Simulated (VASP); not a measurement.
# Si (a cell with a defect) in VASP: single point with PBEsol

Aim: the single point of Si (a cell with a defect) with PBEsol.

Everything below comes from runs of VASP 6.6.1. Logs are shortened: lines on timing, memory, paths and dates and some standing lists are left out, and cuts for length are marked.

## 1. The cell of the first run

The cell holds a defect, 17 atoms: a = 7.679 Å, b = 7.679 Å, c = 7.679 Å, α = 60.00°, β = 60.00°, γ = 60.00°.

## 2. Single point, PBEsol

Contents of INCAR:

```
PREC = Accurate ; ENCUT = 400
EDIFF = 1E-6 ; ISMEAR = -1
SIGMA = 0.02 ; LREAL = F
LASPH = T ; NELM = 120
ALGO = Normal ; ISIF = 2
LWAVE = F ; LCHARG = T
GGA = PS ; LELF = T
LVHAR = T ; NBANDS = 48
GGA_COMPAT = F
```

Contents of KPOINTS:

```
Automatic mesh
0
Gamma
  2 2 2
```

Contents of POSCAR:

```
Si
1.0
    0.0000000000      5.4300000000      5.4300000000
    5.4300000000      0.0000000000      5.4300000000
    5.4300000000      5.4300000000      0.0000000000
Si
17
Direct
    0.0013043278     -0.0052588398      0.0002877532
    0.1308353591      0.1109602210      0.1281340700
    0.0019245856     -0.0051247698      0.5017085635
    0.1187870166      0.1239365562      0.6279938306
    0.0058157459      0.4842056169      0.0045930939
    0.1218047882      0.6225736648      0.1216670350
   -0.0155058932      0.5029939227      0.5056112339
    0.1221767035      0.6227573665      0.6330988029
    0.5044348987     -0.0052096685      0.0001045120
    0.6289614180      0.1246687845      0.1180606814
    0.4938101289      0.0197907919      0.4930860037
    0.6297088398      0.1242208103      0.6277854512
    0.5055242173      0.5035004604     -0.0140183241
    0.6343921731      0.6226058011      0.1215503683
    0.5070293738      0.5032332413      0.5052551565
    0.6159954880      0.6502542357      0.6177153775
    0.3628966851      0.4087565378      0.3652523020
```

Potentials or basis: VASP PAW PBE potentials, release 64 (Si).

Run with:

```sh
$ cat potpaw_PBE.64/Si/POTCAR > POTCAR
$ mpirun -np 1 vasp_std > vasp.out
```

OUTCAR:

```text
PREC = Accurate
   ENCUT = 400
   EDIFF = 1E-6
   ISMEAR = -1
   LREAL = F
   LASPH = T
   NELM = 120
   ISIF = 2
   GGA = PS

 ion  position               nearest neighbor table
   1  0.001  0.995  0.000-   6 2.33   4 2.33  10 2.34   2 2.34
   2  0.131  0.111  0.128-   5 2.34   3 2.34   1 2.34   9 2.34
   3  0.002  0.995  0.502-   8 2.33   4 2.33  12 2.33   2 2.34
   4  0.119  0.124  0.628-   3 2.33   1 2.33  11 2.36   7 2.38  17 2.88
   5  0.006  0.484  0.005-  14 2.33   6 2.33   8 2.33   2 2.34
   6  0.122  0.623  0.122-   5 2.33   1 2.33  13 2.41   7 2.41  17 2.64
   7  0.984  0.503  0.506-  16 2.32   4 2.38  17 2.38   6 2.41   8 2.41
   8  0.122  0.623  0.633-   5 2.33   3 2.33  15 2.41   7 2.41  17 2.62
   9  0.504  0.995  0.000-  14 2.33  12 2.33  10 2.34   2 2.34
  10  0.629  0.125  0.118-   1 2.34   9 2.34  11 2.36  13 2.38  17 2.89
  11  0.494  0.020  0.493-  16 2.32  10 2.36  12 2.36   4 2.36  17 2.44
  12  0.630  0.124  0.628-   3 2.33   9 2.33  11 2.36  15 2.38  17 2.88
  13  0.506  0.504  0.986-  16 2.31  10 2.38  17 2.39  14 2.41   6 2.41
  14  0.634  0.623  0.122-   5 2.33   9 2.33  13 2.41  15 2.41  17 2.64
  15  0.507  0.503  0.505-  16 2.32  12 2.38  17 2.38  14 2.41   8 2.41
  16  0.616  0.650  0.618-  13 2.31  15 2.32   7 2.32  11 2.32
  17  0.363  0.409  0.365-   7 2.38  15 2.38  13 2.39  11 2.44   8 2.62   6 2.64  14 2.64   4 2.88
                            12 2.88  10 2.89

  LATTYP: Found a face centered cubic cell.
 ALAT       =    10.8600000000

  Lattice vectors:

 A1 = (   0.0000000000,   5.4300000000,   5.4300000000)
 A2 = (   5.4300000000,   0.0000000000,   5.4300000000)
 A3 = (   5.4300000000,   5.4300000000,   0.0000000000)

Analysis of symmetry for initial positions (statically):
=====================================================================
 Subroutine PRICEL returns:
 Original cell was already a primitive cell.

 Routine SETGRP: Setting up the symmetry group for a
 face centered cubic supercell.

 Subroutine GETGRP returns: Found  1 space group operations
 (whereof  1 operations were pure point group operations)
 out of a pool of 48 trial point group operations.

The static configuration has the point symmetry C_1 .

Analysis of symmetry for dynamics (positions and initial velocities):
=====================================================================
 Subroutine PRICEL returns:
 Original cell was already a primitive cell.

 Routine SETGRP: Setting up the symmetry group for a
 face centered cubic supercell.

 Subroutine GETGRP returns: Found  1 space group operations
[... 121 lines left out ...]
   NFREE  =      0    steps in history (QN), initial steepest desc. (CG)
   ISIF   =      2    stress and relaxation
   ISYM   =      2    0-nonsym 1-usesym 2-fastsym
   POTIM  = 0.5000    time-step for ionic-motion
   TEBEG  =    0.0;   TEEND  =   0.0 temperature during run
   PSTRESS=    0.0 pullay stress
   NELECT =      68.0000    total number of electrons
   NUPDOWN=      -1.0000    fix difference up-down
   EMIN   =  10.00;   EMAX   =-10.00  energy-range for DOS
   EFERMI =   0.00;   METHOD = LEGACY
   ISMEAR =    -1;   SIGMA  =   0.02  broadening in eV -4-tet -1-fermi 0-gaus
   EFERMI_NEDOS =   21; number of points for ismear=-14 and -15
   IALGO  =     38    algorithm
   IMIX   =      4    mixing-type and parameters
     AMIX     =   0.40;   BMIX     =  1.00
     AMIX_MAG =   1.60;   BMIX_MAG =  1.00
  volume/ion in A,a.u.               =      18.84       127.11
  Fermi-wavevector in a.u.,A,eV,Ry     =   0.976715  1.845724 12.979587  0.953973
  Thomas-Fermi vector in A             =   2.107356
   LORBIT       =      0    0 simple, 1 ext, 2 COOP (PROOUT), +10 PAW based schemes
   GGA     = PS    functional components
   LHFCALC =     F    Hartree Fock is set to
   AEXX    =    0.0000 exact exchange contribution
   IVDW    =     0    specifies the selected vdW correction
   LEPSILON=     F    determine dielectric tensor
   LRPA    =     F    only Hartree local field effects (RPA)
 non-spin polarized calculation
  energy-cutoff  :      400.00
  volume of cell :      320.21
 maximum number of plane-waves:      5817
   NGX = 25   NGY = 25   NGZ = 25

 number of electron      67.9999999 magnetization

 Free energy of the ion-electron system (eV)
  ---------------------------------------------------
  ext. energy  EPLUGINS =         0.00000000
  ---------------------------------------------------
  free energy    TOTEN  =       -93.87448510 eV

  energy without entropy =      -93.86303905  energy(sigma->0) =      -93.86876207

 E-fermi :   6.7817     XC(G=0):  -9.8087

 val. band max:        6.6191765604   @ k =   0.0000   0.0000   0.0000
 cond. band min:       6.7975686311   @ k =   0.5000   0.5000   0.0000
 fundamental gap:      0.1783920707
 Fermi energy:         6.7816747293

 k-point     1 :       0.0000    0.0000    0.0000
  band No.  band energies     occupation
      1      -6.3781      2.00000
      2      -3.8602      2.00000
      3      -3.6912      2.00000
      4      -3.6872      2.00000
      5      -3.6182      2.00000
      6      -2.8431      2.00000
[... 381 lines left out ...]
     45      10.0265      0.00000
     46      10.1542      0.00000
 [bands above 46 left out]

------------------------ aborting loop because EDIFF is reached ----------------------------------------

  FORCE on cell =-STRESS in cart. coord.  units (eV):
  Direction    XX          YY          ZZ          XY          YZ          ZX
  --------------------------------------------------------------------------------------
  -------------------------------------------------------------------------------------
  Total        6.7708075      6.7157768      6.7014996      0.2615030      0.2634589     -0.2655475
  in kB       33.8782965     33.6029456     33.5315089      1.3084519      1.3182383     -1.3286891
  external PRESSURE =      33.6709170 kB  Pullay stress =       0.0000000 kB

 VOLUME and BASIS-vectors are now :
 -----------------------------------------------------------------------------
  energy-cutoff  :      400.00
  volume of cell :      320.21
      direct lattice vectors                 reciprocal lattice vectors
     0.000000000  5.430000000  5.430000000    -0.092081031  0.092081031  0.092081031
     5.430000000  0.000000000  5.430000000     0.092081031 -0.092081031  0.092081031
     5.430000000  5.430000000  0.000000000     0.092081031  0.092081031 -0.092081031

 POSITION                                       TOTAL-FORCE (eV/Angst)
 -----------------------------------------------------------------------------------
      5.40301      0.00864      5.40853         0.017387     -0.011722      0.016709
      1.29828      1.40620      1.31295         0.022856     -0.016092      0.014488
      8.12645      2.73473      5.41262         0.012103     -0.012922      0.013039
      4.08298      4.05502      1.31799         0.016372     -0.013916      0.012626
      2.65418      0.05652      2.66082         0.018017     -0.021672      0.021929
      4.04123      1.32205      4.04197         0.024820      0.007224      0.020768
[... 9 lines left out ...]
      6.88507      6.69905      6.87574        -0.029503      0.020620     -0.017215
      4.20287      3.95385      4.19008        -0.149728      0.134257     -0.128591
 -----------------------------------------------------------------------------------
    total drift:                                0.000016      0.000109     -0.000151

  FREE ENERGIE OF THE ION-ELECTRON SYSTEM (eV)
  ---------------------------------------------------
  free  energy   TOTEN  =       -93.8744850986 eV

  energy  without entropy=      -93.8630390505  energy(sigma->0) =      -93.86876207
```

OSZICAR:

```text
N       E                     dE             d eps       ncg     rms          rms(c)
DAV:   1     0.133735065468E+03    0.13374E+03   -0.22402E+04   768   0.947E+02
DAV:   2    -0.828227213933E+02   -0.21656E+03   -0.20538E+03   928   0.158E+02
DAV:   3    -0.955482379765E+02   -0.12726E+02   -0.12390E+02   984   0.346E+01
DAV:   4    -0.957893398184E+02   -0.24110E+00   -0.24015E+00   952   0.596E+00
DAV:   5    -0.957954784108E+02   -0.61386E-02   -0.61341E-02   960   0.873E-01    0.149E+01
DAV:   6    -0.944303686175E+02    0.13651E+01   -0.97032E-01   896   0.290E+00    0.890E+00
DAV:   7    -0.938720483825E+02    0.55832E+00   -0.13141E+00   904   0.328E+00    0.799E-01
DAV:   8    -0.938743647429E+02   -0.23164E-02   -0.67986E-02   896   0.955E-01    0.439E-01
DAV:   9    -0.938741777310E+02    0.18701E-03   -0.46612E-03   936   0.233E-01    0.202E-01
DAV:  10    -0.938744254840E+02   -0.24775E-03   -0.68824E-04   896   0.853E-02    0.810E-02
DAV:  11    -0.938744798874E+02   -0.54403E-04   -0.10401E-04   928   0.388E-02    0.257E-02
DAV:  12    -0.938744845669E+02   -0.46796E-05   -0.86937E-06   928   0.111E-02    0.706E-03
DAV:  13    -0.938744850986E+02   -0.53164E-06   -0.17446E-06   584   0.469E-03
   1 F= -.93874485E+02 E0= -.93868762E+02  d E =-.114460E-01
```

stdout:

```text
POSCAR found type information on POSCAR Si
 POSCAR found :  1 types and      17 ions
 scaLAPACK will be used
 -----------------------------------------------------------------------------
|                                                                             |
|                                                                             |
|     You have a (more or less) 'large supercell' and for larger cells it     |
|     might be more efficient to use real-space projection operators.         |
|     Therefore, try LREAL= Auto in the INCAR file.                           |
|     Mind: For very accurate calculation, you might also keep the            |
|     reciprocal projection scheme (i.e. LREAL=.FALSE.).                      |
|                                                                             |
 -----------------------------------------------------------------------------

 -----------------------------------------------------------------------------
|                                                                             |
|                                                                             |
|     You enforced a specific xc type in the INCAR file but a different       |
|     I HOPE YOU KNOW WHAT YOU ARE DOING!                                     |
|                                                                             |
 -----------------------------------------------------------------------------

 LDA part: xc-table for (Slater+PW92), standard interpolation
 POSCAR, INCAR and KPOINTS ok, starting setup
 FFT: planning ... GRIDC
 FFT: planning ... GRID_SOFT
 FFT: planning ... GRID
 WAVECAR not read
 entering main loop
```

Run time: 2.1 min. Hardware: 1 thread of Intel Xeon (Emerald Rapids), shared host; peak memory 0.34 GiB.

What came out:

* Free energy: -93.8745 eV
* Pressure: 3.4 GPa
* Largest force: 0.239 eV/Å
* Band gap on the k mesh: zero (bands 34 and 35 overlap by 0.19 eV)

Forces on the atoms (eV/Å):
```
Si   0.017 -0.012  0.017
Si   0.023 -0.016  0.014
Si   0.012 -0.013  0.013
Si   0.016 -0.014  0.013
Si   0.018 -0.022  0.022
Si   0.025  0.007  0.021
Si   0.016 -0.001  0.055
Si  -0.016 -0.022  0.020
Si   0.018 -0.017  0.011
Si   0.011 -0.013  0.012
Si  -0.059  0.060 -0.061
Si   0.016 -0.012  0.013
Si   0.043 -0.005  0.004
Si   0.024 -0.021 -0.006
Si   0.014 -0.053 -0.002
Si  -0.030  0.021 -0.017
Si  -0.150  0.134 -0.129
```

Stress tensor (GPa, compression positive):
```
 3.39  0.13 -0.13
 0.13  3.36  0.13
-0.13  0.13  3.35
```

Levels at points of the mesh, in eV from the Fermi level:
```csv
k point,band 31,band 32,band 33,band 34,band 35,band 36,band 37,band 38
"(0.00, 0.00, 0.00)",-0.80,-0.74,-0.73,-0.35,-0.16,-0.16,0.05,0.06
"(0.50, 0.00, 0.00)",-1.38,-1.38,-1.29,-0.28,0.39,0.67,0.83,0.88
"(0.00, 0.50, 0.00)",-1.50,-1.33,-1.33,-0.32,0.44,0.47,0.97,0.97
"(0.00, 0.00, 0.50)",-1.37,-1.37,-1.28,-0.28,0.37,0.67,0.83,0.89
"(0.50, 0.50, 0.50)",-1.38,-1.37,-1.29,-0.28,0.39,0.67,0.83,0.88
"(0.50, 0.50, 0.00)",-1.94,-1.79,-0.93,0.02,0.65,1.07,1.14,1.19
"(0.00, 0.50, 0.50)",-1.93,-1.80,-0.93,0.02,0.66,1.06,1.14,1.19
"(0.50, 0.00, 0.50)",-1.94,-1.79,-0.93,0.02,0.65,1.07,1.14,1.19
```

Caveat: the k points lie up to 0.50 Å⁻¹ apart; the PAW data sets were made with another functional, which shifts forces and pressure a little.

The gap in the log of VASP goes by the Fermi energy; the results here count the filled bands.